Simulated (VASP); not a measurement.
# SmTa3Cl2 (P1) in VASP: relaxation of cell and atoms with PBE

Aim: the relaxation of cell and atoms of SmTa3Cl2 with PBE.

Everything below comes from runs of VASP 6.6.1. Logs are shortened: lines on timing, memory, paths and dates and some standing lists are left out, and cuts for length are marked.

### Step 1. The cell of the first run

The typed cell holds 6 atoms: a = 4.789 Å, b = 4.849 Å, c = 6.508 Å, α = 89.34°, β = 90.38°, γ = 120.08°.

### Step 2. Relaxation of cell and atoms, PBE

File INCAR:

```
SYSTEM = SmTa3Cl2
ALGO = Normal
EDIFF = 1E-7
EDIFFG = -0.025
ENCUT = 500
GGA = PE
GGA_COMPAT = .False.
IBRION = 2
ISIF = 3
ISMEAR = 0
LASPH = .True.
LCHARG = .False.
LMAXMIX = 6
LREAL = .False.
LWAVE = .False.
NELM = 200
NELMIN = 4
NSW = 80
PREC = Accurate
SIGMA = 0.2
```

File KPOINTS:

```
k-points
0
Gamma
  6 6 4
  0 0 0
```

File POSCAR:

```
SmTa3Cl2
1.0
    4.7889050358     -0.0202774210     -0.0157730190
   -2.4120132796      4.2059295658      0.0279903227
   -0.0211035663      0.0310590978      6.5074220734
Sm Ta Cl
1 3 2
Direct
    0.0245216023      0.0197619118     -0.0100357263
    0.3085011101      0.6628853859      0.5318823839
    0.6741093623      0.3471816600      0.4413664555
   -0.0150934789      0.0017427691      0.5208511561
    0.3358056204      0.6607450387      0.9496649748
    0.6721557839      0.3076832346      0.0662707561
```

Potentials or basis: VASP PAW PBE potentials, release 64 (Sm_3, Ta_pv, Cl), 4f in core.

The run is started by

```sh
$ cat potpaw_PBE.64/Sm_3/POTCAR potpaw_PBE.64/Ta_pv/POTCAR potpaw_PBE.64/Cl/POTCAR > POTCAR
$ mpirun -np 1 vasp_std > vasp.out
```

OUTCAR:

```text
SYSTEM = SmTa3Cl2
   EDIFF = 1E-7
   EDIFFG = -0.025
   ENCUT = 500
   GGA = PE
   IBRION = 2
   ISIF = 3
   ISMEAR = 0
   LASPH = .True.
   LREAL = .False.
   NELM = 200
   NELMIN = 4
   NSW = 80
   PREC = Accurate

 ion  position               nearest neighbor table
   1  0.025  0.020  0.990-   5 2.70   6 2.73   6 2.73   5 2.82   5 2.87   6 3.02   4 3.06   4 3.46

   2  0.309  0.663  0.532-   3 2.69   5 2.72   4 2.77   4 2.78   4 2.80   3 2.91   3 2.93
   3  0.674  0.347  0.441-   6 2.45   2 2.69   4 2.79   4 2.80   4 2.90   2 2.91   2 2.93
   4  0.985  0.002  0.521-   2 2.77   2 2.78   3 2.79   3 2.80   2 2.80   3 2.90   1 3.06   1 3.46

   5  0.336  0.661  0.950-   1 2.70   2 2.72   1 2.82   1 2.87
   6  0.672  0.308  0.066-   3 2.45   1 2.73   1 2.73   1 3.02

  LATTYP: Found a triclinic cell.
 ALAT       =     4.8485497864
 B/A-ratio  =     0.9927639080
 C/A-ratio  =     1.3421601714
 COS(alpha) =     0.0050870260
 COS(beta)  =     0.0115263160
 COS(gamma) =     0.5086828284

  Lattice vectors:

 A1 = (   2.4120132796,  -4.2059295658,  -0.0279903227)
 A2 = (  -2.3768917562,  -4.1856521448,  -0.0122173037)
 A3 = (   0.0211035663,  -0.0310590978,  -6.5074220734)

Analysis of symmetry for initial positions (statically):
=====================================================================
 Subroutine PRICEL returns:
 Original cell was already a primitive cell.

 Routine SETGRP: Setting up the symmetry group for a
 triclinic supercell.

 Subroutine GETGRP returns: Found  1 space group operations
 (whereof  1 operations were pure point group operations)
 out of a pool of  2 trial point group operations.

The static configuration has the point symmetry C_1 .

Analysis of symmetry for dynamics (positions and initial velocities):
=====================================================================
 Subroutine PRICEL returns:
 Original cell was already a primitive cell.

 Routine SETGRP: Setting up the symmetry group for a
 triclinic supercell.

 Subroutine GETGRP returns: Found  1 space group operations
 (whereof  1 operations were pure point group operations)
 out of a pool of  2 trial point group operations.

The dynamic configuration has the point symmetry C_1 .

 Subroutine INISYM returns: Found  1 space group operations
 (whereof  1 operations are pure point group operations),
 and found     1 'primitive' translations
[... 116 lines left out ...]
   EMIN   =  10.00;   EMAX   =-10.00  energy-range for DOS
   EFERMI =   0.00;   METHOD = LEGACY
   ISMEAR =     0;   SIGMA  =   0.20  broadening in eV -4-tet -1-fermi 0-gaus
   EFERMI_NEDOS =   21; number of points for ismear=-14 and -15
   IALGO  =     38    algorithm
   IMIX   =      4    mixing-type and parameters
     AMIX     =   0.40;   BMIX     =  1.00
     AMIX_MAG =   1.60;   BMIX_MAG =  1.00
  volume/ion in A,a.u.               =      21.79       147.06
  Fermi-wavevector in a.u.,A,eV,Ry     =   1.248548  2.359413 21.209741  1.558872
  Thomas-Fermi vector in A             =   2.382629
   LORBIT       =      0    0 simple, 1 ext, 2 COOP (PROOUT), +10 PAW based schemes
   GGA     = PE    functional components
   LHFCALC =     F    Hartree Fock is set to
   AEXX    =    0.0000 exact exchange contribution
   IVDW    =     0    specifies the selected vdW correction
   LEPSILON=     F    determine dielectric tensor
   LRPA    =     F    only Hartree local field effects (RPA)
 conjugate gradient relaxation of ions
 non-spin polarized calculation
 Gauss-broadening in eV      SIGMA  =   0.20
  energy-cutoff  :      500.00
  volume of cell :      130.75
 maximum number of plane-waves:      3340
   NGX = 17   NGY = 17   NGZ = 23

--------------------------------------- Ionic step        1  -------------------------------------------

 number of electron      58.0000002 magnetization

 Free energy of the ion-electron system (eV)
  ---------------------------------------------------
  ext. energy  EPLUGINS =         0.00000000
  ---------------------------------------------------
  free energy    TOTEN  =       -44.58994210 eV

  energy without entropy =      -44.45632499  energy(sigma->0) =      -44.52313355

------------------------ aborting loop because EDIFF is reached ----------------------------------------

  FORCE on cell =-STRESS in cart. coord.  units (eV):
  Direction    XX          YY          ZZ          XY          YZ          ZX
  --------------------------------------------------------------------------------------
  -------------------------------------------------------------------------------------
  Total        4.8752217      4.5865161     -0.6801278      0.3993247      0.3409771      0.4611385
  in kB       59.7404000     56.2026357     -8.3342071      4.8932788      4.1782936      5.6507381
  external PRESSURE =      35.8696095 kB  Pullay stress =       0.0000000 kB
[... 101 lines left out ...]
  FREE ENERGIE OF THE ION-ELECTRON SYSTEM (eV)
  ---------------------------------------------------
  free  energy   TOTEN  =       -44.8972058639 eV

  energy  without entropy=      -44.7543823720  energy(sigma->0) =      -44.82579412

[... ionic steps 4 to 21 ...]

--------------------------------------- Ionic step       22  -------------------------------------------

 number of electron      58.0000000 magnetization

------------------------ aborting loop because EDIFF is reached ----------------------------------------
[... 75 lines left out ...]
--------------------------------------- Ionic step       24  -------------------------------------------

 number of electron      58.0000001 magnetization

 Free energy of the ion-electron system (eV)
  ---------------------------------------------------
  ext. energy  EPLUGINS =         0.00000000
  ---------------------------------------------------
  free energy    TOTEN  =       -45.15468056 eV

  energy without entropy =      -45.02279925  energy(sigma->0) =      -45.08873990

 E-fermi :   4.7183     XC(G=0): -10.6935

 val. band max:        4.6919295486   @ k =  -0.0000   0.3333   0.2500
 cond. band min:       4.7244594392   @ k =   0.1667   0.1667  -0.0000
 fundamental gap:      0.0325298906
 Fermi energy:         4.7183084246

 k-point     1 :       0.0000    0.0000    0.0000
  band No.  band energies     occupation
      1     -37.0714      2.00000
      2     -29.7516      2.00000
      3     -29.7109      2.00000
      4     -29.5718      2.00000
      5     -29.5714      2.00000
      6     -29.5299      2.00000
[... 877 lines left out ...]
     33       6.6494      0.00000
     34       7.0898      0.00000

 [... further k-points ...]
[... 5 lines left out ...]
  --------------------------------------------------------------------------------------
  -------------------------------------------------------------------------------------
  Total        0.0567178      0.0488921      0.0721776      0.0005540     -0.0213662     -0.0020023
  in kB        0.6783401      0.5847459      0.8632389      0.0066254     -0.2555385     -0.0239469
  external PRESSURE =       0.7087750 kB  Pullay stress =       0.0000000 kB
[... 21 lines left out ...]
  FREE ENERGIE OF THE ION-ELECTRON SYSTEM (eV)
  ---------------------------------------------------
  free  energy   TOTEN  =       -45.1546805571 eV

  energy  without entropy=      -45.0227992509  energy(sigma->0) =      -45.08873990

 reached required accuracy - stopping structural energy minimisation
```

OSZICAR:

```text
N       E                     dE             d eps       ncg     rms          rms(c)
DAV:   1     0.531947749679E+03    0.53195E+03   -0.29888E+04  5168   0.160E+03
DAV:   2    -0.123131042952E+02   -0.54426E+03   -0.53688E+03  5906   0.433E+02
DAV:   3    -0.453260288813E+02   -0.33013E+02   -0.32525E+02  7016   0.905E+01
[... 272 lines left out ...]
DAV:   6    -0.451546787384E+02   -0.54340E-05   -0.10340E-05  6612   0.200E-02    0.746E-03
DAV:   7    -0.451546803341E+02   -0.15957E-05   -0.42034E-06  7068   0.130E-02    0.298E-03
DAV:   8    -0.451546804319E+02   -0.97830E-07   -0.10540E-06  5764   0.623E-03    0.162E-03
DAV:   9    -0.451546805384E+02   -0.10645E-06   -0.82580E-08  3414   0.188E-03    0.544E-04
DAV:  10    -0.451546805571E+02   -0.18708E-07   -0.15982E-08  3110   0.824E-04
  24 F= -.45154681E+02 E0= -.45088740E+02  d E =-.160136E-03
```

CONTCAR:

```text
SmTa3Cl2
   1.00000000000000
     4.8622945316087520   -0.0002403245751691    0.0008516322077854
    -2.4310385467505808    4.2118086773358288    0.0019214926891670
     0.0005923935342295    0.0041329128668652    6.5416139615019446
  Sm              Ta              Cl
     1     3     2
Direct
     0.9998496103061237    0.9999435033334039    0.9977539089945103
     0.3332935352394273    0.6665419014244316    0.5585974420021526
     0.6666295238160753    0.3331585920656748    0.4429271279485406
     0.0003147715710008    0.0002474708045410    0.4993482431637297
     0.3335088768838575    0.6668782434480556    0.9330378809086529
     0.6664036822835248    0.3332302890238875    0.0683353970824158

  0.00000000E+00  0.00000000E+00  0.00000000E+00
  0.00000000E+00  0.00000000E+00  0.00000000E+00
  0.00000000E+00  0.00000000E+00  0.00000000E+00
  0.00000000E+00  0.00000000E+00  0.00000000E+00
  0.00000000E+00  0.00000000E+00  0.00000000E+00
  0.00000000E+00  0.00000000E+00  0.00000000E+00
```

Run time: 37 min. Hardware: 1 thread of Intel Xeon 6975P-C (Granite Rapids), shared host; peak memory 0.47 GiB.

Results:

- Free energy: -45.1547 eV
- Relaxed volume: 22.33 Å³/atom
- Relaxed cell: a = 4.862 Å, b = 4.863 Å, c = 6.542 Å, α = 89.95°, β = 89.98°, γ = 120.00°
- Space group after relaxing (to 0.1 Å): P-3m1 (No. 164)
- Energy gained by relaxing: 94.1 meV/atom
- Ionic steps: 24
- Pressure after relaxing: 0.1 GPa
- Largest force after relaxing: 0.020 eV/Å
- Band gap on the k mesh: zero (bands 29 and 30 overlap by 0.96 eV)

Forces on the atoms (eV/Å):
```
Sm   0.003  0.004 -0.019
Ta   0.003  0.003 -0.001
Ta   0.002  0.007  0.015
Ta  -0.007 -0.011  0.001
Cl  -0.007 -0.005  0.017
Cl   0.007  0.002 -0.013
```

Step by step:
| step | energy change (eV) | largest force (eV/Å) | pressure (GPa) | volume (Å³) |
| --- | --- | --- | --- | --- |
| 1 | 0.0000 | 1.9552 | 3.59 | 130.75 |
| 2 | -0.2804 | 0.7694 | -5.00 | 140.11 |
| 3 | -0.3073 | 1.0518 | -3.34 | 137.81 |
| 4 | -0.5126 | 0.4117 | -0.12 | 132.97 |
| 5 | -0.5135 | 0.4087 | 0.14 | 132.66 |
| 6 | -0.5420 | 0.2793 | 0.68 | 132.48 |
| 7 | -0.5435 | 0.2010 | 0.56 | 132.52 |
| 8 | -0.5502 | 0.1703 | -0.36 | 133.86 |
| 9 | -0.5505 | 0.1687 | -0.56 | 134.17 |
| 10 | -0.5559 | 0.0939 | -0.26 | 133.96 |
| 11 | -0.5578 | 0.0951 | 0.05 | 133.75 |
| 12 | -0.5593 | 0.0825 | 0.07 | 133.82 |
| 13 | -0.5611 | 0.0725 | 0.15 | 133.99 |
| 14 | -0.5620 | 0.0636 | 0.02 | 134.19 |
| 15 | -0.5627 | 0.0580 | -0.18 | 134.51 |
| 16 | -0.5627 | 0.0581 | -0.21 | 134.55 |
| 17 | -0.5632 | 0.0502 | -0.07 | 134.37 |
| 18 | -0.5634 | 0.0610 | 0.08 | 134.18 |
| 19 | -0.5638 | 0.0416 | 0.05 | 134.20 |
| 20 | -0.5643 | 0.0291 | 0.01 | 134.22 |
| 21 | -0.5643 | 0.0325 | 0.00 | 134.23 |
| 22 | -0.5645 | 0.0294 | -0.06 | 134.24 |
| 23 | -0.5646 | 0.0300 | -0.10 | 134.24 |
| 24 | -0.5647 | 0.0197 | 0.07 | 133.96 |

Final structure:
```
Sm Ta Cl
1.0
     4.86229   -0.00024    0.00085
    -2.43104    4.21181    0.00192
     0.00059    0.00413    6.54161
Sm Ta Cl
1 3 2
Direct
  0.99985 0.99994 0.99775
  0.33329 0.66654 0.55860
  0.66663 0.33316 0.44293
  0.00031 0.00025 0.49935
  0.33351 0.66688 0.93304
  0.66640 0.33323 0.06834
```

Caveat: spin-orbit coupling is left out, which moves the levels of the heavy elements; the 4f electrons are frozen in the core, so they carry no moment and show no levels; the run has no spin polarisation.

The gap in the log of VASP goes by the Fermi energy; the results here count the filled bands.